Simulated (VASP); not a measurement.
# As (Pm-3n) in VASP: further runs

As is run at these levels: r2SCAN; tasks: single point, relaxation of cell and atoms.

Program: VASP 6.6.1. These are calculated values, not measurements. Logs are shortened: lines on timing, memory, paths and dates and some standing lists are left out, and cuts for length are marked.

## (1) The cell of the first run

Symmetry: Pm-3n, No. 223, cubic system. The conventional cell has a = 5.432 Å, b = 5.432 Å, c = 5.432 Å, α = 90.00°, β = 90.00°, γ = 90.00°. Within 4.0 Å of As (site symmetry m-3) lie 12 As at 3.04 Å. As (site symmetry -4m2) has 14 As at 2.72 to 3.33 Å within 3.6 Å.

## (2) Single point, r2SCAN

The input, POSCAR:

```
As
1.0
    5.4315837389      0.0000000000      0.0000000000
    0.0000000000      5.4315837389      0.0000000000
    0.0000000000      0.0000000000      5.4315837389
As
8
Direct
    0.5000000000      0.5000000000      0.5000000000
    0.0000000000      0.0000000000      0.0000000000
    0.2500000000      0.0000000000      0.5000000000
    0.5000000000      0.2500000000      0.0000000000
    0.5000000000      0.7500000000      0.0000000000
    0.7500000000      0.0000000000      0.5000000000
    0.0000000000      0.5000000000      0.7500000000
    0.0000000000      0.5000000000      0.2500000000
```

The input, INCAR.step1:

```
SYSTEM = As
PREC = Accurate
ENCUT = 520
ISMEAR = 0
SIGMA = 0.1
LREAL = .FALSE.
LASPH = .TRUE.
NELM = 100
NBANDS = 30
GGA = PE
ALGO = Normal
EDIFF = 1E-4
LWAVE = .TRUE.
LCHARG = .FALSE.
```

The input, INCAR.step2:

```
SYSTEM = As
PREC = Accurate
ENCUT = 520
EDIFF = 1E-6
ISMEAR = 0
SIGMA = 0.1
LREAL = .FALSE.
LASPH = .TRUE.
NELM = 100
ALGO = Normal
ISIF = 2
LWAVE = .FALSE.
LCHARG = .FALSE.
METAGGA = R2SCAN
LMIXTAU = .TRUE.
NBANDS = 30
ISTART = 1
```

The input, KPOINTS:

```
regular mesh
0
G
  4 4 4
  0 0 0
```

Potentials or basis: VASP PAW PBE potentials, release 64 (As).

Run with:

```bash
> cat potpaw_PBE.64/As/POTCAR > POTCAR
> cp INCAR.step1 INCAR
> mpirun -np 1 vasp_std > vasp.out
> cp INCAR.step2 INCAR
> mpirun -np 1 vasp_std > vasp.out
```

OUTCAR:

```text
SYSTEM = As
   PREC = Accurate
   ENCUT = 520
   EDIFF = 1E-6
   ISMEAR = 0
   LREAL = .FALSE.
   LASPH = .TRUE.
   NELM = 100
   ISIF = 2
   METAGGA = R2SCAN
   ISTART = 1

 ion  position               nearest neighbor table
   1  0.500  0.500  0.500-
   2  0.000  0.000  0.000-
   3  0.250  0.000  0.500-   6 2.72   6 2.72
   4  0.500  0.250  0.000-   5 2.72   5 2.72
   5  0.500  0.750  0.000-   4 2.72   4 2.72
   6  0.750  0.000  0.500-   3 2.72   3 2.72
   7  0.000  0.500  0.750-   8 2.72   8 2.72
   8  0.000  0.500  0.250-   7 2.72   7 2.72

  LATTYP: Found a simple cubic cell.
 ALAT       =     5.4315837389

  Lattice vectors:

 A1 = (   5.4315837389,   0.0000000000,   0.0000000000)
 A2 = (   0.0000000000,   5.4315837389,   0.0000000000)
 A3 = (   0.0000000000,   0.0000000000,   5.4315837389)

Analysis of symmetry for initial positions (statically):
=====================================================================
 Subroutine PRICEL returns:
 Original cell was already a primitive cell.

 Routine SETGRP: Setting up the symmetry group for a
 simple cubic supercell.

 Subroutine GETGRP returns: Found 48 space group operations
 (whereof 24 operations were pure point group operations)
 out of a pool of 48 trial point group operations.

The static configuration has the point symmetry T_h .
 The point group associated with its full space group is O_h .

Analysis of symmetry for dynamics (positions and initial velocities):
=====================================================================
 Subroutine PRICEL returns:
 Original cell was already a primitive cell.

 Routine SETGRP: Setting up the symmetry group for a
 simple cubic supercell.

 Subroutine GETGRP returns: Found 48 space group operations
 (whereof 24 operations were pure point group operations)
 out of a pool of 48 trial point group operations.

The dynamic configuration has the point symmetry T_h .
 The point group associated with its full space group is O_h .

 Subroutine INISYM returns: Found 48 space group operations
 (whereof 24 operations are pure point group operations),
 and found     1 'primitive' translations

----------------------------------------------------------------------------------------

                                     Primitive cell

  volume of cell :     160.2431

  direct lattice vectors                    reciprocal lattice vectors
     5.431583739  0.000000000  0.000000000     0.184108365  0.000000000  0.000000000
     0.000000000  5.431583739  0.000000000     0.000000000  0.184108365  0.000000000
     0.000000000  0.000000000  5.431583739     0.000000000  0.000000000  0.184108365

  length of vectors
     5.431583739  5.431583739  5.431583739     0.184108365  0.184108365  0.184108365

  position of ions in fractional coordinates (direct lattice)
     0.500000000  0.500000000  0.500000000
     0.000000000  0.000000000  0.000000000
     0.250000000  0.000000000  0.500000000
     0.500000000  0.250000000  0.000000000
     0.500000000  0.750000000  0.000000000
     0.750000000  0.000000000  0.500000000
     0.000000000  0.500000000  0.750000000
     0.000000000  0.500000000  0.250000000

  ion indices of the primitive-cell ions
   primitive index   ion index
                 1           1
                 2           2
                 3           3
                 4           4
                 5           5
                 6           6
                 7           7
                 8           8

----------------------------------------------------------------------------------------

 KPOINTS: regular mesh

Automatic generation of k-mesh.
 Grid dimensions read from file:
 generate k-points for:    4    4    4

 Generating k-lattice:

  Cartesian coordinates                     Fractional coordinates (reciprocal lattice)
     0.046027091  0.000000000  0.000000000     0.250000000  0.000000000  0.000000000
     0.000000000  0.046027091  0.000000000     0.000000000  0.250000000  0.000000000
     0.000000000  0.000000000  0.046027091     0.000000000  0.000000000  0.250000000

  Length of vectors
     0.046027091  0.046027091  0.046027091

  Shift w.r.t. Gamma in fractional coordinates (k-lattice)
     0.000000000  0.000000000  0.000000000

 Subroutine IBZKPT returns following result:
 ===========================================

 Found     10 irreducible k-points:

 Following reciprocal coordinates:
            Coordinates               Weight
  0.000000  0.000000  0.000000      1.000000
  0.250000  0.000000  0.000000      6.000000
  0.500000  0.000000  0.000000      3.000000
  0.250000  0.250000  0.000000     12.000000
  0.500000  0.250000  0.000000     12.000000
  0.500000  0.500000  0.000000      3.000000
  0.250000  0.250000  0.250000      8.000000
  0.500000  0.250000  0.250000     12.000000
  0.500000  0.500000  0.250000      6.000000
  0.500000  0.500000  0.500000      1.000000
   k-points           NKPTS =     10   k-points in BZ     NKDIM =     10   number of bands    NBANDS=     30
   number of dos      NEDOS =    301   number of ions     NIONS =      8
   total plane-waves  NPLWV =  64000
   dimension x,y,z NGX =    40 NGY =   40 NGZ =   40
   dimension x,y,z NGXF=    80 NGYF=   80 NGZF=   80
   ions per type =               8
   NGX,Y,Z   is equivalent  to a cutoff of  12.24, 12.24, 12.24 a.u.
   NGXF,Y,Z  is equivalent  to a cutoff of  24.49, 24.49, 24.49 a.u.
 SYSTEM =  As
   PREC   = accura    normal or accurate (medium, high low for compatibility)
   ISTART =      1    job   : 0-new  1-cont  2-samecut
   ICHARG =      0    charge: 1-file 2-atom 10-const
   ISPIN  =      1    spin polarized calculation?
   LNONCOLLINEAR =      F non collinear calculations
   LSORBIT =      F    spin-orbit coupling
   LASPH  =      T    aspherical Exc in radial PAW
   ENCUT  =  520.0 eV  38.22 Ry    6.18 a.u.  10.10 10.10 10.10*2*pi/ulx,y,z
   NELM   =    100;   NELMIN=  2; NELMDL=  0     # of ELM steps
   EDIFF  = 0.1E-05   stopping-criterion for ELM
   LREAL  =      F    real-space projection
   EDIFFG = 0.1E-04   stopping-criterion for IOM
   NSW    =      0    number of steps for IOM
   IBRION =     -1    ionic relax: 0-MD 1-quasi-New 2-CG
   NFREE  =      0    steps in history (QN), initial steepest desc. (CG)
   ISIF   =      2    stress and relaxation
   ISYM   =      2    0-nonsym 1-usesym 2-fastsym
   POTIM  = 0.5000    time-step for ionic-motion
   TEBEG  =    0.0;   TEEND  =   0.0 temperature during run
   PSTRESS=    0.0 pullay stress
   NELECT =      40.0000    total number of electrons
   NUPDOWN=      -1.0000    fix difference up-down
   EMIN   =  10.00;   EMAX   =-10.00  energy-range for DOS
   EFERMI =   0.00;   METHOD = LEGACY
   ISMEAR =     0;   SIGMA  =   0.10  broadening in eV -4-tet -1-fermi 0-gaus
   EFERMI_NEDOS =   21; number of points for ismear=-14 and -15
   IALGO  =     38    algorithm
   IMIX   =      4    mixing-type and parameters
     AMIX     =   0.40;   BMIX     =  1.00
     AMIX_MAG =   1.60;   BMIX_MAG =  1.00
  volume/ion in A,a.u.               =      20.03       135.17
  Fermi-wavevector in a.u.,A,eV,Ry     =   1.030786  1.947902 14.456448  1.062519
  Thomas-Fermi vector in A             =   2.164901
   LORBIT       =      0    0 simple, 1 ext, 2 COOP (PROOUT), +10 PAW based schemes
   METAGGA = R2SCAN    functional components
   LHFCALC =     F    Hartree Fock is set to
   AEXX    =    0.0000 exact exchange contribution
   IVDW    =     0    specifies the selected vdW correction
   LEPSILON=     F    determine dielectric tensor
   LRPA    =     F    only Hartree local field effects (RPA)
 non-spin polarized calculation
 Gauss-broadening in eV      SIGMA  =   0.10
  energy-cutoff  :      520.00
  volume of cell :      160.24
 maximum number of plane-waves:      4337
   NGX = 21   NGY = 21   NGZ = 21

 number of electron      40.0000007 magnetization

 Free energy of the ion-electron system (eV)
  ---------------------------------------------------
  ext. energy  EPLUGINS =         0.00000000
  ---------------------------------------------------
  free energy    TOTEN  =      -111.11313977 eV

  energy without entropy =     -111.06677051  energy(sigma->0) =     -111.08995514

 E-fermi :   5.9043     XC(G=0): -11.0848

 val. band max:        5.8511617453   @ k =   0.2500   0.2500   0.0000
 cond. band min:       5.9189569709   @ k =   0.5000   0.5000   0.5000
 fundamental gap:      0.0677952255
 Fermi energy:         5.9042714088

 k-point     1 :       0.0000    0.0000    0.0000
  band No.  band energies     occupation
      1      -9.6322      2.00000
      2      -6.0812      2.00000
      3      -6.0812      2.00000
      4      -5.7507      2.00000
      5      -3.9209      2.00000
      6      -3.9209      2.00000
[... 22 lines left out ...]
     29       9.3924      0.00000
     30      12.6297      0.00000

 k-point     2 :       0.2500    0.0000    0.0000
  band No.  band energies     occupation
      1      -9.3257      2.00000
      2      -7.0499      2.00000
      3      -5.8317      2.00000
      4      -5.6400      2.00000
      5      -3.8367      2.00000
      6      -3.7989      2.00000
[... 22 lines left out ...]
     29       9.4898      0.00000
     30      10.2624      0.00000

 k-point     3 :       0.5000    0.0000    0.0000
  band No.  band energies     occupation
      1      -8.4262      2.00000
      2      -8.4262      2.00000
      3      -5.3437      2.00000
      4      -5.3437      2.00000
      5      -4.3022      2.00000
      6      -4.3022      2.00000
[... 220 lines left out ...]
     29       8.3065      0.00000
     30       8.6902      0.00000

 k-point    10 :       0.5000    0.5000    0.5000
  band No.  band energies     occupation
      1      -6.1094      2.00000
      2      -6.1094      2.00000
      3      -6.1094      2.00000
      4      -6.1094      2.00000
      5      -6.1094      2.00000
      6      -6.1094      2.00000
[... 22 lines left out ...]
     29       6.7115      0.00000
     30       6.7115      0.00000

------------------------ aborting loop because EDIFF is reached ----------------------------------------

  FORCE on cell =-STRESS in cart. coord.  units (eV):
  Direction    XX          YY          ZZ          XY          YZ          ZX
  --------------------------------------------------------------------------------------
  -------------------------------------------------------------------------------------
  Total       -2.3259186     -2.3259186     -2.3259186     -0.0000000     -0.0000000      0.0000000
  in kB      -23.2554988    -23.2554988    -23.2554988     -0.0000000     -0.0000000      0.0000000
  external PRESSURE =     -23.2554988 kB  Pullay stress =       0.0000000 kB

 VOLUME and BASIS-vectors are now :
 -----------------------------------------------------------------------------
  energy-cutoff  :      520.00
  volume of cell :      160.24
      direct lattice vectors                 reciprocal lattice vectors
     5.431583739  0.000000000  0.000000000     0.184108365  0.000000000  0.000000000
     0.000000000  5.431583739  0.000000000     0.000000000  0.184108365  0.000000000
     0.000000000  0.000000000  5.431583739     0.000000000  0.000000000  0.184108365

 POSITION                                       TOTAL-FORCE (eV/Angst)
 -----------------------------------------------------------------------------------
      2.71579      2.71579      2.71579        -0.000000     -0.000000      0.000000
      0.00000      0.00000      0.00000        -0.000000     -0.000000      0.000000
      1.35790      0.00000      2.71579         0.000000      0.000000     -0.000000
      2.71579      1.35790      0.00000         0.000000     -0.000000      0.000000
      2.71579      4.07369      0.00000        -0.000000      0.000000      0.000000
      4.07369      0.00000      2.71579        -0.000000     -0.000000     -0.000000
      0.00000      2.71579      4.07369         0.000000      0.000000     -0.000000
      0.00000      2.71579      1.35790        -0.000000      0.000000      0.000000
 -----------------------------------------------------------------------------------
    total drift:                                0.000000     -0.000000      0.000000

  FREE ENERGIE OF THE ION-ELECTRON SYSTEM (eV)
  ---------------------------------------------------
  free  energy   TOTEN  =      -111.1131397674 eV

  energy  without entropy=     -111.0667705090  energy(sigma->0) =     -111.08995514
```

Wall time 100 s (1 thread of AMD EPYC 9R45 (Zen 5), shared host); peak memory 0.23 GiB.

Results:

```
Free energy            : -111.1131 eV
Pressure               : -2.3 GPa
Band gap on the k mesh : zero (bands 20 and 21 overlap by 0.18 eV)
```

Caveat: the PAW data sets were made with another functional, which shifts forces and pressure a little.

(Continued in part 2 of 2.)

The gap in the log of VASP goes by the Fermi energy; the results here count the filled bands.